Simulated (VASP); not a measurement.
# Li2SiPbS4 (P1) in VASP: single point with r2SCAN

Aim: the single point of Li2SiPbS4 with r2SCAN.

Everything below comes from runs of VASP 6.6.1. Logs are shortened: lines on timing, memory, paths and dates and some standing lists are left out, and cuts for length are marked.

## (1) The cell of the first run

The typed cell holds 8 atoms: a = 6.084 Å, b = 6.066 Å, c = 6.101 Å, α = 114.69°, β = 114.95°, γ = 98.97°.

## (2) Single point, r2SCAN

POSCAR reads:

```
Li2SiPbS4
1.0
   -3.2718963200      3.2677565500      3.9533917700
    3.2666096500     -3.2569724800      3.9399633600
    3.2989152500      3.2839914100     -3.9443807300
Li Pb Si S
2 1 1 4
Direct
    0.7534410000      0.2545700000      0.4898170000
    0.2524530000      0.7401520000      0.4851990000
    0.5206600000      0.5011790000      0.0166750000
    0.9977590000      0.0281750000      0.9819990000
    0.3360360000      0.3399050000      0.3858240000
    0.6559640000      0.0165460000      0.9779030000
    0.9448230000      0.9797930000      0.6032580000
    0.0382990000      0.6412030000      0.0104310000
```

INCAR.step1 reads:

```
ALGO = Normal
EDIFF = 1E-4
ENCUT = 520
GGA = PE
ISMEAR = -5
LASPH = T
LCHARG = F
LREAL = F
LWAVE = T
NBANDS = 34
NELM = 100
PREC = Accurate
SIGMA = 0.1
```

INCAR.step2 reads:

```
ALGO = Normal
EDIFF = 1E-6
ENCUT = 520
ISIF = 2
ISMEAR = -1
ISTART = 1
LASPH = T
LCHARG = F
LMIXTAU = T
LORBIT = 11
LREAL = F
LWAVE = F
METAGGA = R2SCAN
NBANDS = 34
NELM = 100
PREC = Accurate
SIGMA = 0.1
```

KPOINTS reads:

```
Automatic mesh
0
Gamma
  4 4 4
  0 0.5 0
```

Potentials or basis: VASP PAW PBE potentials, release 64 (Li_sv, Pb_d, Si, S).

Started as:

```console
$ cat potpaw_PBE.64/Li_sv/POTCAR potpaw_PBE.64/Pb_d/POTCAR potpaw_PBE.64/Si/POTCAR potpaw_PBE.64/S/POTCAR > POTCAR
$ cp INCAR.step1 INCAR
$ mpirun -np 1 vasp_std > vasp.out
$ cp INCAR.step2 INCAR
$ mpirun -np 1 vasp_std > vasp.out
```

OUTCAR:

```text
EDIFF = 1E-6
   ENCUT = 520
   ISIF = 2
   ISMEAR = -1
   ISTART = 1
   LASPH = T
   LORBIT = 11
   LREAL = F
   METAGGA = R2SCAN
   NELM = 100
   PREC = Accurate

 ion  position               nearest neighbor table
   1  0.753  0.255  0.490-   7 2.35   5 2.54   8 2.54   6 2.57
   2  0.252  0.740  0.485-   8 2.36   5 2.44   6 2.48   7 2.69
   3  0.521  0.501  0.017-   7 3.01   6 3.12   5 3.15   8 3.15   8 3.17   6 3.24   5 3.31   7 3.33

   4  0.998  0.028  0.982-   6 2.06   7 2.08   5 2.12   8 2.47
   5  0.336  0.340  0.386-   4 2.12   2 2.44   1 2.54   3 3.15   3 3.31
   6  0.656  0.017  0.978-   4 2.06   2 2.48   1 2.57   3 3.12   3 3.24
   7  0.945  0.980  0.603-   4 2.08   1 2.35   2 2.69   3 3.01   3 3.33
   8  0.038  0.641  0.010-   2 2.36   4 2.47   1 2.54   3 3.15   3 3.17

  LATTYP: Found a triclinic cell.
 ALAT       =     6.0838182818
 B/A-ratio  =     1.5183091477
 C/A-ratio  =     1.0038438243
 COS(alpha) =     0.0002682989
 COS(beta)  =     0.4199140683
 COS(gamma) =     0.7610312353

  Lattice vectors:

 A1 = (   3.2718963200,  -3.2677565500,  -3.9533917700)
 A2 = (   6.5385059700,  -6.5247290300,  -0.0134284100)
 A3 = (  -3.2936285800,  -3.2947754800,  -3.9489744000)

Analysis of symmetry for initial positions (statically):
=====================================================================
 Subroutine PRICEL returns:
 Original cell was already a primitive cell.

 Routine SETGRP: Setting up the symmetry group for a
 triclinic supercell.

 Subroutine GETGRP returns: Found  1 space group operations
 (whereof  1 operations were pure point group operations)
 out of a pool of  2 trial point group operations.

The static configuration has the point symmetry C_1 .

Analysis of symmetry for dynamics (positions and initial velocities):
=====================================================================
 Subroutine PRICEL returns:
 Original cell was already a primitive cell.

 Routine SETGRP: Setting up the symmetry group for a
 triclinic supercell.

 Subroutine GETGRP returns: Found  1 space group operations
 (whereof  1 operations were pure point group operations)
 out of a pool of  2 trial point group operations.

The dynamic configuration has the point symmetry C_1 .
[... 123 lines left out ...]
   NUPDOWN=      -1.0000    fix difference up-down
   EMIN   =  10.00;   EMAX   =-10.00  energy-range for DOS
   EFERMI =   0.00;   METHOD = LEGACY
   ISMEAR =    -1;   SIGMA  =   0.10  broadening in eV -4-tet -1-fermi 0-gaus
   EFERMI_NEDOS =   21; number of points for ismear=-14 and -15
   IALGO  =     38    algorithm
   IMIX   =      4    mixing-type and parameters
     AMIX     =   0.40;   BMIX     =  1.00
     AMIX_MAG =   1.60;   BMIX_MAG =  1.00
  volume/ion in A,a.u.               =      21.22       143.20
  Fermi-wavevector in a.u.,A,eV,Ry     =   1.074497  2.030505 15.708527  1.154544
  Thomas-Fermi vector in A             =   2.210327
   LORBIT       =     11    0 simple, 1 ext, 2 COOP (PROOUT), +10 PAW based schemes
   METAGGA = R2SCAN    functional components
   LHFCALC =     F    Hartree Fock is set to
   AEXX    =    0.0000 exact exchange contribution
   IVDW    =     0    specifies the selected vdW correction
   LEPSILON=     F    determine dielectric tensor
   LRPA    =     F    only Hartree local field effects (RPA)
 non-spin polarized calculation
  energy-cutoff  :      520.00
  volume of cell :      169.77
 maximum number of plane-waves:      4590
 NGX is ok and might be reduce to    48
   NGX = 23   NGY = 23   NGZ = 23

 number of electron      47.9999998 magnetization

 Free energy of the ion-electron system (eV)
  ---------------------------------------------------
  ext. energy  EPLUGINS =         0.00000000
  ---------------------------------------------------
  free energy    TOTEN  =      -109.93749011 eV

  energy without entropy =     -109.93748775  energy(sigma->0) =     -109.93748893

 E-fermi :   4.2753     XC(G=0):  -9.3752

 val. band max:        2.9816284143   @ k =   0.5000   0.1250   0.5000
 cond. band min:       5.5488360725   @ k =   0.5000  -0.3750   0.2500
 fundamental gap:      2.5672076582
 Fermi energy:         4.2752936229

 k-point     1 :       0.0000    0.1250    0.0000
  band No.  band energies     occupation
      1     -43.2581      2.00000
      2     -43.1494      2.00000
      3     -13.9916      2.00000
      4     -13.9869      2.00000
      5     -13.9527      2.00000
      6     -13.9431      2.00000
[... 877 lines left out ...]
     33       9.9615      0.00000
     34      11.0015      0.00000

 [... further k-points ...]

------------------------ aborting loop because EDIFF is reached ----------------------------------------

  FORCE on cell =-STRESS in cart. coord.  units (eV):
  Direction    XX          YY          ZZ          XY          YZ          ZX
  --------------------------------------------------------------------------------------
  -------------------------------------------------------------------------------------
  Total       -1.2577675     -2.6085247     -1.3077178      0.4213797      1.2531888     -1.1918380
  in kB      -11.8702829    -24.6181633    -12.3416928      3.9768050     11.8270705    -11.2480677
  external PRESSURE =     -16.2767130 kB  Pullay stress =       0.0000000 kB

 VOLUME and BASIS-vectors are now :
 -----------------------------------------------------------------------------
  energy-cutoff  :      520.00
  volume of cell :      169.77
      direct lattice vectors                 reciprocal lattice vectors
    -3.271896320  3.267756550  3.953391770    -0.000542314  0.152459304  0.126480183
     3.266609650 -3.256972480  3.939963360     0.152399358 -0.000802869  0.126792008
     3.298915250  3.283991410 -3.944380730     0.151685131  0.152005631 -0.000106080

 POSITION                                       TOTAL-FORCE (eV/Angst)
 -----------------------------------------------------------------------------------
     -0.01774      3.24149      2.04962         0.268925     -0.143550      0.049323
      3.19242      0.00769      2.00041         0.203357      0.022903      0.012585
     -0.01138      0.12382      3.96723        -0.018905     -0.174714      0.104227
      0.06700      6.39354      0.18216        -0.821441      1.947782     -1.407779
      1.28366      1.25807      1.14586        -0.370105     -0.157359      0.465016
      1.13382      5.30107     -1.19875         0.984109     -0.670792     -0.750307
      2.09934      1.87739      5.21612        -0.703528      0.594827      0.273377
      2.00366     -1.92897      2.63658         0.457588     -1.419098      1.253558
 -----------------------------------------------------------------------------------
    total drift:                               -0.002543      0.002202     -0.052363

  FREE ENERGIE OF THE ION-ELECTRON SYSTEM (eV)
  ---------------------------------------------------
  free  energy   TOTEN  =      -109.9374901097 eV

  energy  without entropy=     -109.9374877497  energy(sigma->0) =     -109.93748893

 total charge

# of ion       s       p       d       tot
------------------------------------------
    1        2.012   0.015   0.000   2.026
    2        2.013   0.016   0.000   2.029
    3        1.496   0.391   9.831  11.718
    4        0.701   0.852   0.000   1.553
    5        1.322   2.456   0.000   3.778
    6        1.320   2.488   0.000   3.808
    7        1.324   2.473   0.000   3.797
    8        1.325   2.391   0.000   3.716
--------------------------------------------------
tot         11.512  11.082   9.831  32.426
```

OUTCAR.step1:

```text
EDIFF = 1E-4
   ENCUT = 520
   GGA = PE
   ISMEAR = -5
   LASPH = T
[... 1140 lines left out ...]
      1.28366      1.25807      1.14586        -0.229413     -0.022473      0.534670
      1.13382      5.30107     -1.19875         1.038722     -0.749379     -0.893284
      2.09934      1.87739      5.21612        -0.788720      0.414979      0.401028
      2.00366     -1.92897      2.63658         0.404402     -1.306783      1.125700
 -----------------------------------------------------------------------------------
    total drift:                               -0.000505      0.001029      0.000422

  FREE ENERGIE OF THE ION-ELECTRON SYSTEM (eV)
  ---------------------------------------------------
  free  energy   TOTEN  =       -36.2383104990 eV

  energy  without entropy=      -36.2383104990  energy(sigma->0) =      -36.23831050
```

OSZICAR.step1:

```text
N       E                     dE             d eps       ncg     rms          rms(c)
DAV:   1     0.398276118481E+03    0.39828E+03   -0.20275E+04  2176   0.136E+03
DAV:   2     0.176712516422E+02   -0.38060E+03   -0.35148E+03  2362   0.336E+02
DAV:   3    -0.343459574809E+02   -0.52017E+02   -0.50884E+02  3524   0.121E+02
DAV:   4    -0.377589541061E+02   -0.34130E+01   -0.33901E+01  3712   0.276E+01
DAV:   5    -0.381423330548E+02   -0.38338E+00   -0.38313E+00  3504   0.588E+00    0.124E+01
DAV:   6    -0.363909186020E+02    0.17514E+01   -0.25488E+00  3270   0.119E+01    0.879E+00
DAV:   7    -0.362322950151E+02    0.15862E+00   -0.11554E+00  2800   0.487E+00    0.374E+00
DAV:   8    -0.362365451670E+02   -0.42502E-02   -0.18029E-01  2608   0.234E+00    0.756E-01
DAV:   9    -0.362372974232E+02   -0.75226E-03   -0.13980E-02  3080   0.668E-01    0.342E-01
DAV:  10    -0.362378208509E+02   -0.52343E-03   -0.25340E-03  2622   0.223E-01    0.164E-01
DAV:  11    -0.362382847582E+02   -0.46391E-03   -0.72032E-04  2256   0.169E-01    0.363E-02
DAV:  12    -0.362383104990E+02   -0.25741E-04   -0.56160E-05  2014   0.538E-02
   1 F= -.36238310E+02 E0= -.36238310E+02  d E =0.000000E+00
```

Run time: 19 min. Hardware: 1 thread of Intel Xeon Platinum 8375C at 2.90GHz (Ice Lake), shared host; peak memory 0.46 GiB.

What came out:

```
Free energy                                           : -109.9375 eV
Largest force                                         : 2.540 eV/Å
Band gap on the k mesh                                : 2.57 eV (least direct gap 2.64 eV)
Valence electrons inside the program's atomic spheres : Li 2.03; Pb 11.72; Si 1.55; S 3.78, 3.81, 3.80, 3.72
```

Forces in eV/Å, atoms in the order of the input:
```
Li   0.269 -0.144  0.049
Li   0.203  0.023  0.013
Pb  -0.019 -0.175  0.104
Si  -0.821  1.948 -1.408
S   -0.370 -0.157  0.465
S    0.984 -0.671 -0.750
S   -0.704  0.595  0.273
S    0.458 -1.419  1.254
```

Levels at points of the mesh, in eV from the valence-band top:
| k point | band 22 | band 23 | band 24 | band 25 | band 26 | band 27 |
| --- | --- | --- | --- | --- | --- | --- |
| (0.00, 0.12, 0.00) | -0.99 | -0.86 | -0.40 | 3.42 | 4.43 | 4.74 |

Caveat: the cutoff is under 1.25 times the usual one of these potentials, so pressure, stress and relaxed cells hold a basis-set (Pulay) error; the PAW data sets were made with another functional, which shifts forces and pressure a little; spin-orbit coupling is left out, which moves the levels of the heavy elements; a shifted mesh leaves out Γ, where band edges can lie.
